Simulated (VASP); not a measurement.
# BiO (R3m) in VASP: a series of runs, part 2 of 2

VASP 6.6.1.

## Step 3: Single point, PBE

INCAR

```
ALGO = Normal ; EDIFF = 1E-6
ENCUT = 600 ; GGA = PE
GGA_COMPAT = F ; ISIF = 2
ISMEAR = 0 ; LASPH = T
LCHARG = F ; LREAL = F
LWAVE = F ; NBANDS = 18
NELM = 120 ; PREC = Accurate
SIGMA = 0.1
```

KPOINTS

```
k-points
0
Gamma
  3 3 3
```

POSCAR

```
BiO
1.0
    1.9998985427      1.1546419620      3.1223286876
   -1.9998985427      1.1546419620      3.1223286876
    0.0000000000     -2.3092839240      3.1223286876
Bi O
1 1
Direct
    0.0072720000      0.0072720000      0.0072720000
    0.2677280000      0.2677280000      0.2677280000
```

Potentials or basis: VASP PAW PBE potentials, release 64 (Bi_d, O).

Command:

```console
cat potpaw_PBE.64/Bi_d/POTCAR potpaw_PBE.64/O/POTCAR > POTCAR
mpirun -np 1 vasp_std > vasp.out
```

OUTCAR:

```text
EDIFF = 1E-6
   ENCUT = 600
   GGA = PE
   ISIF = 2
   ISMEAR = 0
   LASPH = T
   LREAL = F
   NELM = 120
   PREC = Accurate

 ion  position               nearest neighbor table
   1  0.007  0.007  0.007-   2 2.41   2 2.41   2 2.41   2 2.44
   2  0.268  0.268  0.268-   1 2.41   1 2.41   1 2.41   1 2.44

  LATTYP: Found a trigonal (rhomboedric) cell.
 ALAT       =     3.8835201396
 COS(alpha) =     0.4696106438

  Lattice vectors:

 A1 = (   1.9998985427,   1.1546419620,   3.1223286876)
 A2 = (  -1.9998985427,   1.1546419620,   3.1223286876)
 A3 = (   0.0000000000,  -2.3092839240,   3.1223286876)

Analysis of symmetry for initial positions (statically):
=====================================================================
 Subroutine PRICEL returns:
 Original cell was already a primitive cell.

 Routine SETGRP: Setting up the symmetry group for a
 trigonal (rhombohedral) supercell.

 Subroutine GETGRP returns: Found  6 space group operations
 (whereof  6 operations were pure point group operations)
 out of a pool of 12 trial point group operations.

The static configuration has the point symmetry C_3v.

Analysis of symmetry for dynamics (positions and initial velocities):
=====================================================================
 Subroutine PRICEL returns:
 Original cell was already a primitive cell.

 Routine SETGRP: Setting up the symmetry group for a
 trigonal (rhombohedral) supercell.

 Subroutine GETGRP returns: Found  6 space group operations
 (whereof  6 operations were pure point group operations)
 out of a pool of 12 trial point group operations.

The dynamic configuration has the point symmetry C_3v.

 Subroutine INISYM returns: Found  6 space group operations
 (whereof  6 operations are pure point group operations),
 and found     1 'primitive' translations

----------------------------------------------------------------------------------------

                                     Primitive cell

  volume of cell :      43.2599

  direct lattice vectors                    reciprocal lattice vectors
     1.999898543  1.154641962  3.122328688     0.250012683  0.144344890  0.106757925
    -1.999898543  1.154641962  3.122328688    -0.250012683  0.144344890  0.106757925
     0.000000000 -2.309283924  3.122328688     0.000000000 -0.288689779  0.106757925

  length of vectors
     3.883520140  3.883520140  3.883520140     0.307797082  0.307797082  0.307797082

  position of ions in fractional coordinates (direct lattice)
     0.007272000  0.007272000  0.007272000
     0.267728000  0.267728000  0.267728000

  ion indices of the primitive-cell ions
   primitive index   ion index
                 1           1
                 2           2

----------------------------------------------------------------------------------------

 KPOINTS: k-points

Automatic generation of k-mesh.
 Grid dimensions read from file:
 generate k-points for:    3    3    3

 Generating k-lattice:

  Cartesian coordinates                     Fractional coordinates (reciprocal lattice)
     0.083337561  0.048114963  0.035585975     0.333333333  0.000000000 -0.000000000
    -0.083337561  0.048114963  0.035585975     0.000000000  0.333333333 -0.000000000
     0.000000000 -0.096229926  0.035585975    -0.000000000 -0.000000000  0.333333333

  Length of vectors
     0.102599027  0.102599027  0.102599027

  Shift w.r.t. Gamma in fractional coordinates (k-lattice)
     0.000000000  0.000000000  0.000000000

 Subroutine IBZKPT returns following result:
 ===========================================

 Found      6 irreducible k-points:

 Following reciprocal coordinates:
            Coordinates               Weight
  0.000000  0.000000  0.000000      1.000000
  0.333333 -0.000000  0.000000      6.000000
  0.333333  0.333333  0.000000      6.000000
 -0.333333  0.333333  0.000000      6.000000
  0.333333  0.333333  0.333333      2.000000
 -0.333333  0.333333  0.333333      6.000000
   k-points           NKPTS =      6   k-points in BZ     NKDIM =      6   number of bands    NBANDS=     18
[... 39 lines left out ...]

 number of electron      20.9999999 magnetization

 Free energy of the ion-electron system (eV)
  ---------------------------------------------------
  ext. energy  EPLUGINS =         0.00000000
  ---------------------------------------------------
  free energy    TOTEN  =        -9.94287019 eV

  energy without entropy =       -9.92620099  energy(sigma->0) =       -9.93453559

 E-fermi :   6.5900     XC(G=0):  -9.7720

 val. band max:        6.4953804754   @ k =  -0.3333   0.3333   0.0000
 cond. band min:       6.6190594841   @ k =  -0.3333   0.3333   0.3333
 fundamental gap:      0.1236790087
 Fermi energy:         6.5899566847

 k-point     1 :       0.0000    0.0000    0.0000
  band No.  band energies     occupation
      1     -17.1932      2.00000
      2     -17.1932      2.00000
      3     -17.1633      2.00000
      4     -17.1504      2.00000
      5     -17.1504      2.00000
      6     -13.0849      2.00000
[... 10 lines left out ...]
     17      17.0380      0.00000
     18      18.6656      0.00000

 k-point     2 :       0.3333   -0.0000    0.0000
  band No.  band energies     occupation
      1     -17.2429      2.00000
      2     -17.1765      2.00000
      3     -17.1646      2.00000
      4     -17.1468      2.00000
      5     -17.1238      2.00000
      6     -12.5939      2.00000
[... 10 lines left out ...]
     17      17.2115      0.00000
     18      20.4224      0.00000

 k-point     3 :       0.3333    0.3333    0.0000
  band No.  band energies     occupation
      1     -17.2813      2.00000
      2     -17.1699      2.00000
      3     -17.1491      2.00000
      4     -17.1269      2.00000
      5     -17.1260      2.00000
      6     -12.4276      2.00000
[... 10 lines left out ...]
     17      20.0639      0.00000
     18      20.2951      0.00000

 k-point     4 :      -0.3333    0.3333    0.0000
  band No.  band energies     occupation
      1     -17.2734      2.00000
      2     -17.1686      2.00000
      3     -17.1532      2.00000
      4     -17.1378      2.00000
      5     -17.1219      2.00000
      6     -12.2355      2.00000
[... 10 lines left out ...]
     17      18.7121      0.00000
     18      20.5860      0.00000

 k-point     5 :       0.3333    0.3333    0.3333
  band No.  band energies     occupation
      1     -17.2307      2.00000
      2     -17.1851      2.00000
      3     -17.1851      2.00000
      4     -17.1290      2.00000
      5     -17.1290      2.00000
      6     -12.5613      2.00000
[... 10 lines left out ...]
     17      17.4337      0.00000
     18      20.4481      0.00000

 k-point     6 :      -0.3333    0.3333    0.3333
  band No.  band energies     occupation
      1     -17.2736      2.00000
      2     -17.1650      2.00000
      3     -17.1535      2.00000
      4     -17.1336      2.00000
      5     -17.1314      2.00000
      6     -12.2194      2.00000
[... 10 lines left out ...]
     17      18.9320      0.00000
     18      20.2185      0.00000

------------------------ aborting loop because EDIFF is reached ----------------------------------------

  FORCE on cell =-STRESS in cart. coord.  units (eV):
  Direction    XX          YY          ZZ          XY          YZ          ZX
  --------------------------------------------------------------------------------------
  -------------------------------------------------------------------------------------
  Total        0.1340142      0.1340142     -0.4377332      0.0000000      0.0000000      0.0000000
  in kB        4.9633652      4.9633652    -16.2119371      0.0000000      0.0000000      0.0000000
  external PRESSURE =      -2.0950689 kB  Pullay stress =       0.0000000 kB

 VOLUME and BASIS-vectors are now :
 -----------------------------------------------------------------------------
  energy-cutoff  :      600.00
  volume of cell :       43.26
      direct lattice vectors                 reciprocal lattice vectors
     1.999898543  1.154641962  3.122328688     0.250012683  0.144344890  0.106757925
    -1.999898543  1.154641962  3.122328688    -0.250012683  0.144344890  0.106757925
     0.000000000 -2.309283924  3.122328688     0.000000000 -0.288689779  0.106757925

 POSITION                                       TOTAL-FORCE (eV/Angst)
 -----------------------------------------------------------------------------------
      0.00000      0.00000      0.06812         0.000000      0.000000      0.030485
      0.00000      0.00000      2.50780         0.000000     -0.000000     -0.030485
 -----------------------------------------------------------------------------------
    total drift:                               -0.000000      0.000000     -0.000326

  FREE ENERGIE OF THE ION-ELECTRON SYSTEM (eV)
  ---------------------------------------------------
  free  energy   TOTEN  =        -9.9428701928 eV

  energy  without entropy=       -9.9262009912  energy(sigma->0) =       -9.93453559
```

OSZICAR:

```text
N       E                     dE             d eps       ncg     rms          rms(c)
DAV:   1     0.199430963679E+03    0.19943E+03   -0.11758E+04   216   0.148E+03
DAV:   2     0.534105498825E+01   -0.19409E+03   -0.18650E+03   232   0.392E+02
DAV:   3    -0.114863674473E+02   -0.16827E+02   -0.16721E+02   226   0.115E+02
DAV:   4    -0.119248397130E+02   -0.43847E+00   -0.43691E+00   296   0.191E+01
DAV:   5    -0.119368834450E+02   -0.12044E-01   -0.12043E-01   282   0.307E+00    0.854E+00
DAV:   6    -0.103141102822E+02    0.16228E+01   -0.15711E+01   324   0.342E+01    0.533E+00
DAV:   7    -0.995415322439E+01    0.35996E+00   -0.24796E+00   268   0.887E+00    0.143E+00
DAV:   8    -0.996373824026E+01   -0.95850E-02   -0.37038E-01   228   0.445E+00    0.121E+00
DAV:   9    -0.994252999352E+01    0.21208E-01   -0.40748E-02   232   0.152E+00    0.122E-01
DAV:  10    -0.994315257661E+01   -0.62258E-03   -0.39803E-03   252   0.389E-01    0.158E-01
DAV:  11    -0.994286708173E+01    0.28549E-03   -0.10061E-03   230   0.176E-01    0.241E-02
DAV:  12    -0.994287274016E+01   -0.56584E-05   -0.33120E-05   230   0.490E-02    0.178E-02
DAV:  13    -0.994286999670E+01    0.27435E-05   -0.93054E-06   248   0.188E-02    0.372E-03
DAV:  14    -0.994287019279E+01   -0.19610E-06   -0.10586E-06   186   0.622E-03
   1 F= -.99428702E+01 E0= -.99345356E+01  d E =-.166692E-01
```

Run time: 6.6 s. Hardware: 1 thread of Intel Xeon Platinum 8259CL at 2.50GHz (Skylake/Cascade Lake), shared host; peak memory 0.17 GiB.

What came out:

```
Free energy            : -9.9429 eV
Pressure               : -0.2 GPa
Largest force          : 0.030 eV/Å
Band gap on the k mesh : zero (an odd number of electrons rules out a gap without spin polarisation)
```

Forces in eV/Å, atoms in the order of the input:
```
Bi   0.000  0.000  0.030
O    0.000  0.000 -0.030
```

Levels at points of the mesh, in eV from the Fermi level:
```csv
k point,band 7,band 8,band 9,band 10,band 11,band 12,band 13,band 14
"(0.00, 0.00, 0.00)",-10.28,-4.38,-4.38,-4.14,2.19,2.19,2.50,5.46
```

Caveat: the k points lie up to 0.64 Å⁻¹ apart, too coarse for converged energies and pressures of a metal; spin-orbit coupling is left out, which moves the levels of the heavy elements; an odd number of electrons without spin polarisation forces a metal; a magnetic or distorted state may lie lower.

## Step 4: Single point, PBE, collinear spin, ferromagnetic start

INCAR

```
SYSTEM = BiO
PREC = Accurate
ENCUT = 600
EDIFF = 1E-6
ISMEAR = -1
SIGMA = 0.008617333262145177
LREAL = .False.
LASPH = .True.
NELM = 200
ALGO = Normal
ISIF = 2
LWAVE = .False.
LCHARG = .False.
ISPIN = 2
MAGMOM = 0.01 0.16
LORBIT = 11
GGA = PE
NBANDS = 22
GGA_COMPAT = .False.
```

KPOINTS

```
Automatic mesh
0
Gamma
  2 2 2
  0 0 0
```

POSCAR

```
BiO
1.0
    1.9998985427      1.1546419620      3.1223286876
   -1.9998985427      1.1546419620      3.1223286876
    0.0000000000     -2.3092839240      3.1223286876
Bi O
1 1
Direct
    0.2242720000      0.5542720000      1.0002720000
    0.4847280000      0.8147280000      1.2607280000
```

Command:

```console
cat potpaw_PBE.64/Bi_d/POTCAR potpaw_PBE.64/O/POTCAR > POTCAR
mpirun -np 1 vasp_std > vasp.out
```

Run time: 11 s. Hardware: 1 thread of Intel Xeon Platinum 8259CL at 2.50GHz (Skylake/Cascade Lake), shared host; peak memory 0.2 GiB.

It converged, with:

```
Free energy                                           : -10.8127 eV
Pressure                                              : -3.2 GPa
Largest force                                         : 0.176 eV/Å
Net moment                                            : 0.25 μB per cell
Site moments                                          : Bi +0.03; O +0.14 μB
Valence electrons inside the program's atomic spheres : Bi 12.54; O 4.89
```

Forces on the atoms (eV/Å):
```
Bi   0.000  0.000  0.176
O    0.000  0.000 -0.176
```

Stress tensor (GPa, compression positive):
```
-2.92  0.00  0.00
 0.00 -2.92  0.00
 0.00  0.00 -3.90
```

Levels at points of the mesh, in eV from the Fermi level:
Spin up:
| k point | band 6 | band 7 | band 8 | band 9 | band 10 | band 11 | band 12 | band 13 | band 14 | band 15 |
| --- | --- | --- | --- | --- | --- | --- | --- | --- | --- | --- |
| (0.00, 0.00, 0.00) | -19.85 | -10.48 | -4.57 | -4.57 | -4.27 | 2.03 | 2.03 | 2.32 | 5.20 | 9.81 |
| (0.50, 0.00, 0.00) | -19.17 | -11.59 | -5.07 | -4.83 | -4.72 | -0.01 | 2.40 | 2.72 | 6.46 | 8.92 |
| (0.50, 0.50, 0.00) | -18.95 | -11.61 | -5.90 | -5.60 | -2.93 | -2.10 | 3.03 | 3.05 | 4.44 | 8.36 |
| (0.50, 0.50, 0.50) | -19.13 | -11.18 | -5.28 | -5.08 | -5.08 | 0.24 | 2.19 | 2.19 | 6.16 | 9.56 |
Spin down:
```csv
k point,band 8,band 9,band 10,band 11,band 12,band 13
"(0.00, 0.00, 0.00)",-4.33,-4.33,-4.15,2.10,2.10,2.38
"(0.50, 0.00, 0.00)",-4.85,-4.66,-4.61,0.27,2.49,2.83
"(0.50, 0.50, 0.00)",-5.71,-5.47,-2.72,-1.93,3.21,3.22
"(0.50, 0.50, 0.50)",-5.16,-4.86,-4.86,0.42,2.30,2.30
```

Caveat: the k points lie up to 0.97 Å⁻¹ apart, too coarse for converged energies, forces and pressures; a moment this small can come from the mesh or the smearing; spin-orbit coupling is left out, which moves the levels of the heavy elements.

## Step 5: Single point, RPBE+D3(BJ), collinear spin

INCAR

```
SYSTEM = BiO
PREC = Accurate
ENCUT = 600
EDIFF = 1E-6
ISMEAR = 0
SIGMA = 0.1
LREAL = .FALSE.
LASPH = .TRUE.
NELM = 200
ALGO = Normal
ISIF = 2
LWAVE = .FALSE.
LCHARG = .TRUE.
ISPIN = 2
MAGMOM = -4 0
LORBIT = 11
GGA = RP
IVDW = 12
LELF = .TRUE.
LVHAR = .TRUE.
ISYM = 0
NBANDS = 22
GGA_COMPAT = .FALSE.
```

KPOINTS

```
Automatic mesh
0
Gamma
  1 6 1
  0.5 0.5 0
```

POSCAR

```
BiO
1.0
    1.9998985427      1.1546419620      3.1223286876
   -1.9998985427      1.1546419620      3.1223286876
    0.0000000000     -2.3092839240      3.1223286876
Bi O
1 1
Direct
    0.0072720000      0.0072720000      0.0072720000
    0.2677280000      0.2677280000      0.2677280000
```

Command:

```console
cat potpaw_PBE.64/Bi_d/POTCAR potpaw_PBE.64/O/POTCAR > POTCAR
mpirun -np 1 vasp_std > vasp.out
```

Run time: 12 s. Hardware: 1 thread of Intel Xeon Platinum 8259CL at 2.50GHz (Skylake/Cascade Lake), shared host; peak memory 0.2 GiB.

Results (log left out):

| Item | Value |
| --- | --- |
| Free energy | -12.2507 eV |
| Pressure | -13.7 GPa |
| Largest force | 1.578 eV/Å |
| Net moment | -0.33 μB per cell |
| Site moments | Bi -0.10; O -0.05 μB |
| Valence electrons inside the program's atomic spheres | Bi 12.58; O 4.88 |
| Dispersion energy per atom | -1.090 eV |

Forces in eV/Å, atoms in the order of the input:
```
Bi   1.166  0.718  0.783
O   -1.166 -0.718 -0.783
```

Stress tensor (GPa, compression positive):
```
-13.24  -9.84  -5.03
 -9.84 -18.13 -12.58
 -5.03 -12.58  -9.59
```

Levels at points of the mesh, in eV from the Fermi level:
Spin up:
| k point | band 6 | band 7 | band 8 | band 9 | band 10 | band 11 | band 12 | band 13 | band 14 | band 15 |
| --- | --- | --- | --- | --- | --- | --- | --- | --- | --- | --- |
| (0.50, 0.08, 0.00) | -18.72 | -10.93 | -4.85 | -4.33 | -3.47 | 0.75 | 2.99 | 3.32 | 7.91 | 9.35 |
Spin down:
| k point | band 9 | band 10 | band 11 | band 12 | band 13 | band 14 |
| --- | --- | --- | --- | --- | --- | --- |
| (0.50, 0.08, 0.00) | -4.39 | -3.60 | 0.36 | 2.80 | 3.16 | 7.51 |

Caveat: the k points lie up to 1.83 Å⁻¹ apart, too coarse for converged energies, forces and pressures; a moment this small can come from the mesh or the smearing; the dispersion term is far too large for a dense solid, which distorts pressure and volume; the PAW data sets were made with another functional, which shifts forces and pressure a little; spin-orbit coupling is left out, which moves the levels of the heavy elements.

## Step 6: Single point, PBE

INCAR

```
SYSTEM = BiO
PREC     = Accurate       ! precision mode
ENCUT    = 600            ! plane-wave cutoff, eV
EDIFF    = 1E-6           ! SCF threshold, eV
ISMEAR   = 0              ! smearing method
SIGMA    = 0.1            ! smearing width, eV
LREAL    = .FALSE.        ! projectors in reciprocal space
LASPH    = .TRUE.         ! aspherical terms in the spheres
NELM     = 120            ! most SCF steps
ALGO     = Normal         ! electronic algorithm
ISIF     = 2              ! what is computed and relaxed
LWAVE    = .FALSE.        ! write WAVECAR
LCHARG   = .FALSE.        ! write CHGCAR
GGA      = PE             ! functional
NBANDS   = 18             ! bands
ISYM     = 0            
GGA_COMPAT= .FALSE.
```

KPOINTS

```
regular mesh
0
G
  1 6 5
  0 0 0
```

POSCAR is that of step 5.

Potentials or basis: VASP PAW PBE potentials, release 64 (Bi_d, O).

Command:

```console
cat potpaw_PBE.64/Bi_d/POTCAR potpaw_PBE.64/O/POTCAR > POTCAR
mpirun -np 1 vasp_std > vasp.out
```

It took 11 s on 1 thread of Intel Xeon Platinum 8259CL at 2.50GHz (Skylake/Cascade Lake), shared host; peak memory 0.17 GiB.

It converged, with:

* Free energy: -9.3087 eV
* Pressure: 1.6 GPa
* Largest force: 0.961 eV/Å
* Band gap on the k mesh: zero (an odd number of electrons rules out a gap without spin polarisation)

Forces on the atoms (eV/Å):
```
Bi  -0.691 -0.373  0.553
O    0.691  0.373 -0.553
```

Stress tensor (GPa, compression positive):
```
-0.48 -2.30  8.37
-2.30  2.29  4.70
 8.37  4.70  2.96
```

Levels at points of the mesh, in eV from the Fermi level:
```
           k point  band 8  band 9  band 10  band 11  band 12  band 13
(0.00, 0.00, 0.00)   -4.38   -4.36    -4.05     1.75     1.77     2.11
(0.00, 0.50, 0.00)   -4.92   -4.77    -4.58     0.06     2.12     2.59
```

Caveat: the k points lie up to 1.63 Å⁻¹ apart, too coarse for converged energies and pressures of a metal; spin-orbit coupling is left out, which moves the levels of the heavy elements; an odd number of electrons without spin polarisation forces a metal; a magnetic or distorted state may lie lower.

## Step 7: The runs side by side

```tsv
level	spin	k mesh	smearing	gap on the mesh (eV)	pressure (GPa)	moment (μB)	largest force (eV/Å)
PBE	off	1 × 3 × 2	fermi-dirac 0.051704 eV	none	0.5	-	1.13
PBE	off	3 × 3 × 3	gaussian 0.1 eV	none	-0.2	-	0.03
PBE	collinear, ferromagnetic start	2 × 2 × 2	fermi-dirac 0.00861733 eV	none	-3.2	0.25	0.18
RPBE+D3(BJ)	collinear	1 × 6 × 1, shifted	gaussian 0.1 eV	none	-13.7	0.33	1.58
PBE	off	1 × 6 × 5	gaussian 0.1 eV	none	1.6	-	0.96
```

Alike in all rows: task single point; potentials or basis VASP PAW PBE potentials, release 64 (Bi_d, O); cell as given; cutoff (eV) 600.

Caveats: all runs use coarse meshes; spin-orbit coupling is left out, which moves the levels of the heavy elements; an odd number of electrons without spin polarisation forces a metal (at least some runs); a magnetic or distorted state may lie lower (at least some runs); a moment this small can come from the mesh or the smearing (at least some runs); the dispersion term is far too large for a dense solid, which distorts pressure and volume (at least some runs); the PAW data sets were made with another functional, which shifts forces and pressure a little (at least some runs).

Absolute energies hang on the potentials; compare differences alone.

The gap in the log of VASP goes by the Fermi energy; the results here count the filled bands.